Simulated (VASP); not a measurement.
# Cs2AgMoF6 (Fm-3m) in VASP: single point with PBE

Aim: the single point of Cs2AgMoF6 with PBE.

Everything below comes from runs of VASP 6.6.1. Logs are shortened: lines on timing, memory, paths and dates and some standing lists are left out, and cuts for length are marked.

## 1. The cell of the first run

Symmetry: Fm-3m, No. 225, cubic system. Conventional cell: a = 9.178 Å, b = 9.178 Å, c = 9.178 Å, α = 90.00°, β = 90.00°, γ = 90.00°. Within 4.3 Å of Cs (site symmetry -43m) lie 12 F at 3.25 Å and 4 Ag at 3.97 Å and 4 Mo at 3.97 Å. Within 3.3 Å of Ag (site symmetry m-3m) lie 6 F at 2.50 Å. Within 2.8 Å of Mo (site symmetry m-3m) lie 6 F at 2.09 Å. F (site symmetry 4mm) has 1 Mo at 2.09 Å and 1 Ag at 2.50 Å within 2.8 Å.

## 2. Single point, PBE, collinear spin

Contents of POSCAR:

```
Cs2AgMoF6
1.0
    0.0000000000      4.5892488263      4.5892488263
    4.5892488263      0.0000000000      4.5892488263
    4.5892488263      4.5892488263      0.0000000000
Cs Ag Mo F
2 1 1 6
Direct
    0.2500000000      0.2500000000      0.2500000000
    0.7500000000      0.7500000000      0.7500000000
    0.5000000000      0.5000000000      0.5000000000
    0.0000000000      0.0000000000      0.0000000000
    0.2276050000      0.2276050000      0.7723950000
    0.2276050000      0.7723950000      0.7723950000
    0.7723950000      0.7723950000      0.2276050000
    0.2276050000      0.7723950000      0.2276050000
    0.7723950000      0.2276050000      0.7723950000
    0.7723950000      0.2276050000      0.2276050000
```

Contents of INCAR.step1:

```
PREC = Accurate
ENCUT = 520
EDIFF = 1E-6
ISMEAR = 0
SIGMA = 0.05
LREAL = F
LASPH = T
NELM = 200
ALGO = Normal
ISIF = 2
LWAVE = F
LCHARG = T
ISPIN = 2
MAGMOM = 0 0 0 1.72 0.04 0.04 0.04 0.04 0.04 0.04
LMAXMIX = 4
GGA = PE
NBANDS = 58
GGA_COMPAT = F
NEDOS = 2001
LORBIT = 11
KPAR = 4
```

Contents of KPOINTS.step1:

```
Automatic mesh
0
Gamma
  6 6 6
```

Contents of INCAR.step2:

```
PREC = Accurate
ENCUT = 520
EDIFF = 1E-6
ISMEAR = -5
SIGMA = 0.05
LREAL = F
LASPH = T
NELM = 200
ALGO = Normal
ISIF = 2
LWAVE = F
LCHARG = F
ISPIN = 2
MAGMOM = 0 0 0 1.72 0.04 0.04 0.04 0.04 0.04 0.04
LORBIT = 11
LMAXMIX = 4
GGA = PE
NEDOS = 1001
ICHARG = 11
GGA_COMPAT = F
KPAR = 4
```

Contents of KPOINTS.step2:

```
Automatic mesh
0
Gamma
  9 9 9
```

Potentials or basis: VASP PAW PBE potentials, release 64 (Cs_sv, Ag, Mo_sv, F).

On the command line:

```bash
> cat potpaw_PBE.64/Cs_sv/POTCAR potpaw_PBE.64/Ag/POTCAR potpaw_PBE.64/Mo_sv/POTCAR potpaw_PBE.64/F/POTCAR > POTCAR
> cp INCAR.step1 INCAR
> cp KPOINTS.step1 KPOINTS
> mpirun -np 4 vasp_std > vasp.out
> cp INCAR.step2 INCAR
> cp KPOINTS.step2 KPOINTS
> mpirun -np 4 vasp_std > vasp.out
```

OUTCAR:

```text
PREC = Accurate
   ENCUT = 520
   EDIFF = 1E-6
   ISMEAR = -5
   LREAL = F
   LASPH = T
   NELM = 200
   ISIF = 2
   ISPIN = 2
   LORBIT = 11
   GGA = PE
   ICHARG = 11

 ion  position               nearest neighbor table
   1  0.250  0.250  0.250-
   2  0.750  0.750  0.750-
   3  0.500  0.500  0.500-   5 2.50   6 2.50   7 2.50   8 2.50   9 2.50  10 2.50
   4  0.000  0.000  0.000-   5 2.09   6 2.09   7 2.09   8 2.09   9 2.09  10 2.09
   5  0.228  0.228  0.772-   4 2.09   3 2.50
   6  0.228  0.772  0.772-   4 2.09   3 2.50
   7  0.772  0.772  0.228-   4 2.09   3 2.50
   8  0.228  0.772  0.228-   4 2.09   3 2.50
   9  0.772  0.228  0.772-   4 2.09   3 2.50
  10  0.772  0.228  0.228-   4 2.09   3 2.50

  LATTYP: Found a face centered cubic cell.
 ALAT       =     9.1784976526

  Lattice vectors:

 A1 = (   0.0000000000,   4.5892488263,   4.5892488263)
 A2 = (   4.5892488263,   0.0000000000,   4.5892488263)
 A3 = (   4.5892488263,   4.5892488263,   0.0000000000)

Analysis of symmetry for initial positions (statically):
=====================================================================
 Subroutine PRICEL returns:
 Original cell was already a primitive cell.

 Routine SETGRP: Setting up the symmetry group for a
 face centered cubic supercell.

 Subroutine GETGRP returns: Found 48 space group operations
 (whereof 48 operations were pure point group operations)
 out of a pool of 48 trial point group operations.

The static configuration has the point symmetry O_h .

Analysis of symmetry for dynamics (positions and initial velocities):
=====================================================================
 Subroutine PRICEL returns:
 Original cell was already a primitive cell.

 Routine SETGRP: Setting up the symmetry group for a
 face centered cubic supercell.

 Subroutine GETGRP returns: Found 48 space group operations
 (whereof 48 operations were pure point group operations)
 out of a pool of 48 trial point group operations.

The dynamic configuration has the point symmetry O_h .

Analysis of structural, dynamic, and magnetic symmetry:
=====================================================================
 Subroutine PRICEL returns:
 Original cell was already a primitive cell.

 Routine SETGRP: Setting up the symmetry group for a
 face centered cubic supercell.

 Subroutine GETGRP returns: Found 48 space group operations
 (whereof 48 operations were pure point group operations)
 out of a pool of 48 trial point group operations.

The overall configuration has the point symmetry O_h .

 Subroutine INISYM returns: Found 48 space group operations
 (whereof 48 operations are pure point group operations),
 and found     1 'primitive' translations

----------------------------------------------------------------------------------------

                                     Primitive cell

  volume of cell :     193.3102

  direct lattice vectors                    reciprocal lattice vectors
     0.000000000  4.589248826  4.589248826    -0.108950292  0.108950292  0.108950292
     4.589248826  0.000000000  4.589248826     0.108950292 -0.108950292  0.108950292
     4.589248826  4.589248826  0.000000000     0.108950292  0.108950292 -0.108950292

  length of vectors
     6.490177931  6.490177931  6.490177931     0.188707441  0.188707441  0.188707441

  position of ions in fractional coordinates (direct lattice)
     0.250000000  0.250000000  0.250000000
     0.750000000  0.750000000  0.750000000
     0.500000000  0.500000000  0.500000000
     0.000000000  0.000000000  0.000000000
     0.227605000  0.227605000  0.772395000
     0.227605000  0.772395000  0.772395000
     0.772395000  0.772395000  0.227605000
     0.227605000  0.772395000  0.227605000
     0.772395000  0.227605000  0.772395000
     0.772395000  0.227605000  0.227605000

  ion indices of the primitive-cell ions
   primitive index   ion index
                 1           1
                 2           2
                 3           3
                 4           4
                 5           5
                 6           6
                 7           7
                 8           8
                 9           9
                10          10

----------------------------------------------------------------------------------------

 KPOINTS: Automatic mesh

Automatic generation of k-mesh.
 Grid dimensions read from file:
 generate k-points for:    9    9    9

 Generating k-lattice:

  Cartesian coordinates                     Fractional coordinates (reciprocal lattice)
    -0.012105588  0.012105588  0.012105588     0.111111111  0.000000000  0.000000000
     0.012105588 -0.012105588  0.012105588     0.000000000  0.111111111  0.000000000
     0.012105588  0.012105588 -0.012105588     0.000000000  0.000000000  0.111111111

  Length of vectors
     0.020967493  0.020967493  0.020967493

  Shift w.r.t. Gamma in fractional coordinates (k-lattice)
     0.000000000  0.000000000  0.000000000

 TETIRR: Found    115 inequivalent tetrahedra from     4374

 Subroutine IBZKPT returns following result:
 ===========================================

 Found     35 irreducible k-points:

 Following reciprocal coordinates:
            Coordinates               Weight
  0.000000  0.000000  0.000000      1.000000
  0.111111  0.000000  0.000000      8.000000
  0.222222  0.000000  0.000000      8.000000
  0.333333  0.000000  0.000000      8.000000
  0.444444  0.000000  0.000000      8.000000
  0.111111  0.111111  0.000000      6.000000
[... 16 lines left out ...]
 -0.333333  0.333333  0.000000     12.000000
  0.444444  0.444444  0.000000      6.000000
 [... further k-points ...]
   k-points           NKPTS =     35   k-points in BZ     NKDIM =     35   number of bands    NBANDS=     52
   number of dos      NEDOS =   1001   number of ions     NIONS =     10
   total plane-waves  NPLWV = 110592
   dimension x,y,z NGX =    48 NGY =   48 NGZ =   48
   dimension x,y,z NGXF=    96 NGYF=   96 NGZF=   96
   ions per type =               2   1   1   6
   NGX,Y,Z   is equivalent  to a cutoff of  12.30, 12.30, 12.30 a.u.
   NGXF,Y,Z  is equivalent  to a cutoff of  24.59, 24.59, 24.59 a.u.
 SYSTEM =  unknown system
   PREC   = accura    normal or accurate (medium, high low for compatibility)
   ISTART =      0    job   : 0-new  1-cont  2-samecut
   ICHARG =     11    charge: 1-file 2-atom 10-const
   ISPIN  =      2    spin polarized calculation?
   LNONCOLLINEAR =      F non collinear calculations
   LSORBIT =      F    spin-orbit coupling
   LASPH  =      T    aspherical Exc in radial PAW
   ENCUT  =  520.0 eV  38.22 Ry    6.18 a.u.  12.07 12.07 12.07*2*pi/ulx,y,z
   NELM   =    200;   NELMIN=  2; NELMDL=  0     # of ELM steps
   EDIFF  = 0.1E-05   stopping-criterion for ELM
   LREAL  =      F    real-space projection
   EDIFFG = 0.1E-04   stopping-criterion for IOM
   NSW    =      0    number of steps for IOM
   IBRION =     -1    ionic relax: 0-MD 1-quasi-New 2-CG
   NFREE  =      0    steps in history (QN), initial steepest desc. (CG)
   ISIF   =      2    stress and relaxation
   ISYM   =      2    0-nonsym 1-usesym 2-fastsym
   POTIM  = 0.5000    time-step for ionic-motion
   TEBEG  =    0.0;   TEEND  =   0.0 temperature during run
   PSTRESS=    0.0 pullay stress
   NELECT =      85.0000    total number of electrons
   NUPDOWN=      -1.0000    fix difference up-down
   EMIN   =  10.00;   EMAX   =-10.00  energy-range for DOS
   EFERMI =   0.00;   METHOD = LEGACY
   ISMEAR =    -5;   SIGMA  =   0.05  broadening in eV -4-tet -1-fermi 0-gaus
   EFERMI_NEDOS =   21; number of points for ismear=-14 and -15
   IALGO  =     38    algorithm
   IMIX   =      4    mixing-type and parameters
     AMIX     =   0.40;   BMIX     =  1.00
     AMIX_MAG =   1.60;   BMIX_MAG =  1.00
  volume/ion in A,a.u.               =      19.33       130.45
  Fermi-wavevector in a.u.,A,eV,Ry     =   1.244886  2.352493 21.085504  1.549741
  Thomas-Fermi vector in A             =   2.379133
   LORBIT       =     11    0 simple, 1 ext, 2 COOP (PROOUT), +10 PAW based schemes
   GGA     = PE    functional components
   LHFCALC =     F    Hartree Fock is set to
   AEXX    =    0.0000 exact exchange contribution
   IVDW    =     0    specifies the selected vdW correction
   LEPSILON=     F    determine dielectric tensor
   LRPA    =     F    only Hartree local field effects (RPA)
 spin polarized calculation
 Fermi weights with tetrahedron method with Bloechl corrections
  energy-cutoff  :      520.00
  volume of cell :      193.31
 maximum number of plane-waves:      5237

 number of electron      84.9999998 magnetization       3.0000112

 Free energy of the ion-electron system (eV)
  ---------------------------------------------------
  ext. energy  EPLUGINS =         0.00000000
  ---------------------------------------------------
  free energy    TOTEN  =       -48.96194636 eV

  energy without entropy =      -48.96194636  energy(sigma->0) =      -48.96194636

 E-fermi :   2.8378     XC(G=0):  -9.1364

 val. band max:        2.8186968863   @ k =  -0.4444   0.4444   0.0000
 cond. band min:       3.9220994825   @ k =   0.0000   0.0000   0.0000
 fundamental gap:      1.1034025962
 Fermi energy:         2.8378211151

 spin component 1

 k-point     1 :       0.0000    0.0000    0.0000
  band No.  band energies     occupation
      1     -59.2375      1.00000
      2     -33.4616      1.00000
      3     -33.4616      1.00000
      4     -33.4615      1.00000
      5     -21.0125      1.00000
      6     -20.7852      1.00000
[... 44 lines left out ...]
     51       7.3009      0.00000
     52       7.3010      0.00000
[... 1263 lines left out ...]
     51       8.4033      0.00000
     52       8.7368      0.00000

 [... further k-points ...]

 spin component 2

 k-point     1 :       0.0000    0.0000    0.0000
  band No.  band energies     occupation
      1     -57.5005      1.00000
      2     -31.5722      1.00000
      3     -31.5722      1.00000
      4     -31.5722      1.00000
      5     -20.9376      1.00000
      6     -20.7133      1.00000
[... 44 lines left out ...]
     51       7.5454      0.00000
     52       7.5454      0.00000
[... 1263 lines left out ...]
     51       8.4195      0.00000
     52       8.7611      0.00000

 [... further k-points ...]

------------------------ aborting loop because EDIFF is reached ----------------------------------------

  FORCE on cell =-STRESS in cart. coord.  units (eV):
  Direction    XX          YY          ZZ          XY          YZ          ZX
  --------------------------------------------------------------------------------------
  -------------------------------------------------------------------------------------
  Total       -0.6421762     -0.6421762     -0.6421762      0.0000000      0.0000000      0.0000000
  in kB       -5.3224299     -5.3224299     -5.3224299      0.0000000      0.0000000      0.0000000
  external PRESSURE =      -5.3224299 kB  Pullay stress =       0.0000000 kB

 VOLUME and BASIS-vectors are now :
 -----------------------------------------------------------------------------
  energy-cutoff  :      520.00
  volume of cell :      193.31
      direct lattice vectors                 reciprocal lattice vectors
     0.000000000  4.589248826  4.589248826    -0.108950292  0.108950292  0.108950292
     4.589248826  0.000000000  4.589248826     0.108950292 -0.108950292  0.108950292
     4.589248826  4.589248826  0.000000000     0.108950292  0.108950292 -0.108950292

 POSITION                                       TOTAL-FORCE (eV/Angst)
 -----------------------------------------------------------------------------------
      2.29462      2.29462      2.29462         0.000000     -0.000000     -0.000000
      6.88387      6.88387      6.88387        -0.000000     -0.000000     -0.000000
      4.58925      4.58925      4.58925         0.000000     -0.000000     -0.000000
      0.00000      0.00000      0.00000         0.000000     -0.000000     -0.000000
      4.58925      4.58925      2.08907         0.000000     -0.000000     -0.091547
      7.08943      4.58925      4.58925         0.091547     -0.000000     -0.000000
      4.58925      4.58925      7.08943         0.000000     -0.000000      0.091547
      4.58925      2.08907      4.58925         0.000000     -0.091547     -0.000000
      4.58925      7.08943      4.58925         0.000000      0.091547     -0.000000
      2.08907      4.58925      4.58925        -0.091547     -0.000000     -0.000000
 -----------------------------------------------------------------------------------
    total drift:                                0.000000      0.000000      0.000000

  FREE ENERGIE OF THE ION-ELECTRON SYSTEM (eV)
  ---------------------------------------------------
  free  energy   TOTEN  =       -48.9619463593 eV

  energy  without entropy=      -48.9619463593  energy(sigma->0) =      -48.96194636

 total charge

# of ion       s       p       d       tot
------------------------------------------
    1        1.833   4.720   0.022   6.575
    2        1.833   4.720   0.022   6.575
    3        0.108   0.086   9.435   9.629
    4        2.198   6.134   3.699  12.032
    5        1.734   4.337   0.000   6.072
    6        1.734   4.337   0.000   6.072
    7        1.734   4.337   0.000   6.072
    8        1.734   4.337   0.000   6.072
    9        1.734   4.337   0.000   6.072
   10        1.734   4.337   0.000   6.072
--------------------------------------------------
tot         16.379  41.683  13.178  71.240

 magnetization (x)

# of ion       s       p       d       tot
------------------------------------------
    1       -0.000  -0.000   0.001   0.000
    2       -0.000  -0.000   0.001   0.000
    3       -0.001  -0.000  -0.002  -0.003
    4        0.018   0.018   2.504   2.540
    5        0.000   0.035   0.000   0.035
    6        0.000   0.035   0.000   0.035
    7        0.000   0.035   0.000   0.035
    8        0.000   0.035   0.000   0.035
    9        0.000   0.035   0.000   0.035
   10        0.000   0.035   0.000   0.035
--------------------------------------------------
tot          0.018   0.225   2.503   2.746
```

It took 3.8 min on 4 MPI ranks of Intel Xeon Platinum 8488C (Sapphire Rapids), shared host; peak memory 0.73 GiB.

Results:

```
Net moment                                            : 3.00 μB per cell
Site moments                                          : Cs +0.00; Ag -0.00; Mo +2.54; F +0.04 μB
Valence electrons inside the program's atomic spheres : Cs 6.58; Ag 9.63; Mo 12.03; F 6.07
```

Caveat: spin-orbit coupling is left out, which moves the levels of the heavy elements.
